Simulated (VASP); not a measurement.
# Ga9Sn4 (a cell with a defect) in VASP: single point with revPBE

Aim: the single point of Ga9Sn4 (a cell with a defect) with revPBE.

All numbers are computed with VASP 6.6.1; they aren't measurements. Logs are shortened: lines on timing, memory, paths and dates and some standing lists are left out, and cuts for length are marked.

### 1 The cell of the first run

The cell holds a defect, 13 atoms: a = 9.551 Å, b = 9.195 Å, c = 2.868 Å, α = 88.69°, β = 90.55°, γ = 91.83°.

### 2 Single point, revPBE

INCAR

```
PREC = Accurate
ENCUT = 520
EDIFF = 1E-6
ISMEAR = -1
SIGMA = 0.1295
LREAL = False
LASPH = True
NELM = 100
ALGO = Normal
ISIF = 2
LWAVE = False
LCHARG = False
GGA = RE
NBANDS = 98
LUSENCCL = False
```

KPOINTS

```
Automatic mesh
0
Gamma
  2 2 6
  0 0.5 0
```

POSCAR

```
Ga9Sn4
1.0
    9.5500190000     -0.1497060000     -0.0448500000
   -0.1497060000      9.1929250000      0.1065650000
   -0.0134680000      0.0320000000      2.8677530000
Sn Ga
4 9
Direct
    0.3234670000      0.8200160000      0.5148100000
    0.1835850000      0.3244870000      0.5069100000
    0.6788570000      0.1796980000      0.4934520000
    0.8207720000      0.6845710000      0.4912910000
    0.2927650000      0.5564330000      0.9973640000
    0.4276620000      0.2952020000      0.9988650000
    0.7037180000      0.4452390000      0.9705600000
    0.5603730000      0.7046700000      0.9798250000
    0.9467050000      0.2105280000      0.9815710000
    0.1984780000      0.0638460000      0.0024750000
    0.0588300000      0.7939630000      0.0041710000
    0.4978290000      0.9952800000      0.0044280000
    0.0001130000      0.4985820000      0.0134250000
```

Potentials or basis: VASP PAW PBE potentials, release 64 (Sn_d, Ga_d).

Launch:

```bash
$ cat potpaw_PBE.64/Sn_d/POTCAR potpaw_PBE.64/Ga_d/POTCAR > POTCAR
$ mpirun -np 1 vasp_std > vasp.out
```

OUTCAR:

```text
PREC = Accurate
   ENCUT = 520
   EDIFF = 1E-6
   ISMEAR = -1
   LREAL = False
   LASPH = True
   NELM = 100
   ISIF = 2
   GGA = RE

 ion  position               nearest neighbor table
   1  0.323  0.820  0.515-  12 2.69  12 2.70   5 2.77   8 2.84   5 2.88  11 2.90  11 2.92  10 2.93
                            10 2.96   8 2.98
   2  0.184  0.324  0.507-   6 2.73   5 2.74   5 2.75  10 2.77  13 2.77   6 2.78   9 2.81  10 2.84
                            13 2.84   9 2.89
   3  0.679  0.180  0.493-  12 2.78  12 2.79   7 2.83   7 2.84   9 2.91   9 2.96   6 2.99   6 3.05

   4  0.821  0.685  0.491-   7 2.78  11 2.83  13 2.84  13 2.85  11 2.86   7 2.88   8 2.88   8 2.88

   5  0.293  0.556  0.997-   2 2.74   2 2.75   6 2.76   1 2.77  13 2.83   8 2.86   1 2.88
   6  0.428  0.295  0.999-   2 2.73   5 2.76   2 2.78  12 2.86   3 2.99   3 3.05
   7  0.704  0.445  0.971-   4 2.78   8 2.79   3 2.83   3 2.84  13 2.86   4 2.88
   8  0.560  0.705  0.980-  12 2.76   7 2.79   1 2.84   5 2.86   4 2.88   4 2.88   1 2.98
   9  0.947  0.211  0.982-  13 2.68  10 2.79   2 2.81   2 2.89   3 2.91   3 2.96
  10  0.198  0.064  0.002-   2 2.77  11 2.78   9 2.79   2 2.84   1 2.93   1 2.96
  11  0.059  0.794  0.004-  13 2.76  10 2.78   4 2.83   4 2.86   1 2.90   1 2.92
  12  0.498  0.995  0.004-   1 2.69   1 2.70   8 2.76   3 2.78   3 2.79   6 2.86
  13  0.000  0.499  0.013-   9 2.68  11 2.76   2 2.77   5 2.83   4 2.84   2 2.84   4 2.85   7 2.86

  LATTYP: Found a triclinic cell.
 ALAT       =     9.9462777473
 B/A-ratio  =     2.1046531323
 C/A-ratio  =     0.2883453718
 COS(alpha) =     0.0012947810
 COS(beta)  =     0.2791596104
 COS(gamma) =     0.8631744393

  Lattice vectors:

 A1 = (   9.5365510000,  -0.1177060000,   2.8229030000)
 A2 = (  18.9503320000,   8.8935130000,   0.0168650000)
 A3 = (  -0.0134680000,   0.0320000000,   2.8677530000)

Analysis of symmetry for initial positions (statically):
=====================================================================
 Subroutine PRICEL returns:
 Original cell was already a primitive cell.

 Routine SETGRP: Setting up the symmetry group for a
 triclinic supercell.

 Subroutine GETGRP returns: Found  1 space group operations
 (whereof  1 operations were pure point group operations)
 out of a pool of  2 trial point group operations.

The static configuration has the point symmetry C_1 .

Analysis of symmetry for dynamics (positions and initial velocities):
=====================================================================
 Subroutine PRICEL returns:
 Original cell was already a primitive cell.

 Routine SETGRP: Setting up the symmetry group for a
 triclinic supercell.

 Subroutine GETGRP returns: Found  1 space group operations
 (whereof  1 operations were pure point group operations)
 out of a pool of  2 trial point group operations.

The dynamic configuration has the point symmetry C_1 .

 Subroutine INISYM returns: Found  1 space group operations
 (whereof  1 operations are pure point group operations),
 and found     1 'primitive' translations

----------------------------------------------------------------------------------------

                                     Primitive cell

  volume of cell :     251.6656

  direct lattice vectors                    reciprocal lattice vectors
     9.550019000 -0.149706000 -0.044850000     0.104740707  0.001700211  0.000472928
    -0.149706000  9.192925000  0.106565000     0.001700211  0.108820977 -0.001206301
    -0.013468000  0.032000000  2.867753000     0.001574905 -0.004017171  0.348757288

  length of vectors
     9.551297624  9.194761446  2.867963155     0.104755573  0.108840943  0.348783979

  position of ions in fractional coordinates (direct lattice)
     0.323467000  0.820016000  0.514810000
     0.183585000  0.324487000  0.506910000
     0.678857000  0.179698000  0.493452000
     0.820772000  0.684571000  0.491291000
     0.292765000  0.556433000  0.997364000
     0.427662000  0.295202000  0.998865000
     0.703718000  0.445239000  0.970560000
     0.560373000  0.704670000  0.979825000
     0.946705000  0.210528000  0.981571000
     0.198478000  0.063846000  0.002475000
     0.058830000  0.793963000  0.004171000
     0.497829000  0.995280000  0.004428000
     0.000113000  0.498582000  0.013425000

  ion indices of the primitive-cell ions
   primitive index   ion index
                 1           1
                 2           2
[... 26 lines left out ...]

  Length of vectors
     0.052377787  0.054420472  0.058130663

  Shift w.r.t. Gamma in fractional coordinates (k-lattice)
     0.000000000  0.500000000  0.000000000

 Subroutine IBZKPT returns following result:
 ===========================================

 Found     12 irreducible k-points:

 Following reciprocal coordinates:
            Coordinates               Weight
  0.000000  0.250000  0.000000      2.000000
  0.500000  0.250000  0.000000      2.000000
  0.000000  0.250000  0.166667      2.000000
  0.500000  0.250000  0.166667      2.000000
  0.000000 -0.250000  0.166667      2.000000
  0.500000 -0.250000  0.166667      2.000000
  0.000000  0.250000  0.333333      2.000000
  0.500000  0.250000  0.333333      2.000000
  0.000000 -0.250000  0.333333      2.000000
  0.500000 -0.250000  0.333333      2.000000
  0.000000  0.250000  0.500000      2.000000
  0.500000  0.250000  0.500000      2.000000
   k-points           NKPTS =     12   k-points in BZ     NKDIM =     12   number of bands    NBANDS=     98
   number of dos      NEDOS =    301   number of ions     NIONS =     13
   total plane-waves  NPLWV = 120960
   dimension x,y,z NGX =    72 NGY =   70 NGZ =   24
   dimension x,y,z NGXF=   144 NGYF=  140 NGZF=   48
   ions per type =               4   9
   NGX,Y,Z   is equivalent  to a cutoff of  12.53, 12.66, 13.91 a.u.
   NGXF,Y,Z  is equivalent  to a cutoff of  25.06, 25.31, 27.82 a.u.
 SYSTEM =  unknown system
   PREC   = accura    normal or accurate (medium, high low for compatibility)
   ISTART =      0    job   : 0-new  1-cont  2-samecut
   ICHARG =      2    charge: 1-file 2-atom 10-const
   ISPIN  =      1    spin polarized calculation?
   LNONCOLLINEAR =      F non collinear calculations
   LSORBIT =      F    spin-orbit coupling
   LASPH  =      T    aspherical Exc in radial PAW
   ENCUT  =  520.0 eV  38.22 Ry    6.18 a.u.  17.76 17.10  5.33*2*pi/ulx,y,z
   NELM   =    100;   NELMIN=  2; NELMDL= -5     # of ELM steps
   EDIFF  = 0.1E-05   stopping-criterion for ELM
   LREAL  =      F    real-space projection
   EDIFFG = 0.1E-04   stopping-criterion for IOM
   NSW    =      0    number of steps for IOM
   IBRION =     -1    ionic relax: 0-MD 1-quasi-New 2-CG
   NFREE  =      0    steps in history (QN), initial steepest desc. (CG)
   ISIF   =      2    stress and relaxation
   ISYM   =      2    0-nonsym 1-usesym 2-fastsym
   POTIM  = 0.5000    time-step for ionic-motion
   TEBEG  =    0.0;   TEEND  =   0.0 temperature during run
   PSTRESS=    0.0 pullay stress
   NELECT =     173.0000    total number of electrons
   NUPDOWN=      -1.0000    fix difference up-down
   EMIN   =  10.00;   EMAX   =-10.00  energy-range for DOS
   EFERMI =   0.00;   METHOD = LEGACY
   ISMEAR =    -1;   SIGMA  =   0.13  broadening in eV -4-tet -1-fermi 0-gaus
   EFERMI_NEDOS =   21; number of points for ismear=-14 and -15
   IALGO  =     38    algorithm
   IMIX   =      4    mixing-type and parameters
     AMIX     =   0.40;   BMIX     =  1.00
     AMIX_MAG =   1.60;   BMIX_MAG =  1.00
  volume/ion in A,a.u.               =      19.36       130.64
  Fermi-wavevector in a.u.,A,eV,Ry     =   1.444826  2.730326 28.402471  2.087523
  Thomas-Fermi vector in A             =   2.563077
   LORBIT       =      0    0 simple, 1 ext, 2 COOP (PROOUT), +10 PAW based schemes
   GGA     = RE    functional components
   LHFCALC =     F    Hartree Fock is set to
   AEXX    =    0.0000 exact exchange contribution
   IVDW    =     0    specifies the selected vdW correction
   LEPSILON=     F    determine dielectric tensor
   LRPA    =     F    only Hartree local field effects (RPA)
 non-spin polarized calculation
  energy-cutoff  :      520.00
  volume of cell :      251.67
 maximum number of plane-waves:      6799
 NGX is ok and might be reduce to    72
   NGX = 35   NGY = 35   NGZ = 11

 number of electron     173.0000013 magnetization

 Free energy of the ion-electron system (eV)
  ---------------------------------------------------
  ext. energy  EPLUGINS =         0.00000000
  ---------------------------------------------------
  free energy    TOTEN  =       -32.09624394 eV

  energy without entropy =      -31.80412820  energy(sigma->0) =      -31.95018607

 E-fermi :   7.7805     XC(G=0): -10.9920

 val. band max:        7.7381278974   @ k =   0.0000   0.2500   0.5000
 cond. band min:       7.8157437600   @ k =   0.5000   0.2500   0.1667
 fundamental gap:      0.0776158626
 Fermi energy:         7.7804616094

 k-point     1 :       0.0000    0.2500    0.0000
  band No.  band energies     occupation
      1     -14.6545      2.00000
      2     -14.5116      2.00000
      3     -14.4150      2.00000
      4     -14.3380      2.00000
      5     -14.2795      2.00000
      6     -14.2659      2.00000
[... 1201 lines left out ...]
     97      10.5125      0.00000
     98      10.7443      0.00000

------------------------ aborting loop because EDIFF is reached ----------------------------------------

  FORCE on cell =-STRESS in cart. coord.  units (eV):
  Direction    XX          YY          ZZ          XY          YZ          ZX
  --------------------------------------------------------------------------------------
  -------------------------------------------------------------------------------------
  Total       29.5502549     27.2262554     35.1668784      3.4270328     -1.1508531      0.2036641
  in kB      188.1256597    173.3303917    223.8827452     21.8175037     -7.3266710      1.2965856
  external PRESSURE =     195.1129322 kB  Pullay stress =       0.0000000 kB

 VOLUME and BASIS-vectors are now :
 -----------------------------------------------------------------------------
  energy-cutoff  :      520.00
  volume of cell :      251.67
      direct lattice vectors                 reciprocal lattice vectors
     9.550019000 -0.149706000 -0.044850000     0.104740707  0.001700211  0.000472928
    -0.149706000  9.192925000  0.106565000     0.001700211  0.108820977 -0.001206301
    -0.013468000  0.032000000  2.867753000     0.001574905 -0.004017171  0.348757288

 POSITION                                       TOTAL-FORCE (eV/Angst)
 -----------------------------------------------------------------------------------
      2.95942      7.50639      1.54923        -1.101570     -0.350163     -0.194018
      1.69784      2.97172      1.48004        -0.094709     -0.425666     -0.080661
      6.44955      1.56611      1.40380         0.806130     -0.328940      0.015319
      7.72929      6.18606      1.44504        -0.306524      1.339559     -0.081104
      2.69918      5.10333      2.90636         0.583789      0.432203      0.064126
      4.02653      2.68171      2.87678         1.137894     -0.055194      0.030581
      6.64079      4.01876      2.79921        -0.524183     -0.251190      0.077439
      5.23288      6.42544      2.85986         0.176571     -0.401884      0.099387
      8.99631      1.82505      2.79488        -0.788596     -0.636039      0.081725
      1.88588      0.55730      0.00500        -0.221079     -0.700011      0.058629
      0.44291      7.29017      0.09393         0.198758      0.568378     -0.022872
      4.60522      9.07515      0.09643         0.487139      0.614700      0.010857
     -0.07374      4.58384      0.09163        -0.353620      0.194248     -0.059407
 -----------------------------------------------------------------------------------
    total drift:                                0.000780      0.000244      0.000591

  FREE ENERGIE OF THE ION-ELECTRON SYSTEM (eV)
  ---------------------------------------------------
  free  energy   TOTEN  =       -32.0962439365 eV

  energy  without entropy=      -31.8041282021  energy(sigma->0) =      -31.95018607
```

Wall time 1.9 min (1 × NVIDIA H100 80GB with 1 thread of AMD EPYC 7R13 (Zen 3), shared host); peak memory 1.4 GiB.

What came out:

```
Free energy   : -32.0962 eV
Pressure      : 19.5 GPa
Largest force : 1.377 eV/Å
```

Forces on the atoms (eV/Å):
```
Sn  -1.102 -0.350 -0.194
Sn  -0.095 -0.426 -0.081
Sn   0.806 -0.329  0.015
Sn  -0.307  1.340 -0.081
Ga   0.584  0.432  0.064
Ga   1.138 -0.055  0.031
Ga  -0.524 -0.251  0.077
Ga   0.177 -0.402  0.099
Ga  -0.789 -0.636  0.082
Ga  -0.221 -0.700  0.059
Ga   0.199  0.568 -0.023
Ga   0.487  0.615  0.011
Ga  -0.354  0.194 -0.059
```

Stress tensor (GPa, compression positive):
```
18.81  2.18  0.13
 2.18 17.33 -0.73
 0.13 -0.73 22.39
```

Caveat: the k points lie up to 0.37 Å⁻¹ apart; the PAW data sets were made with another functional, which shifts forces and pressure a little; spin-orbit coupling is left out, which moves the levels of the heavy elements.
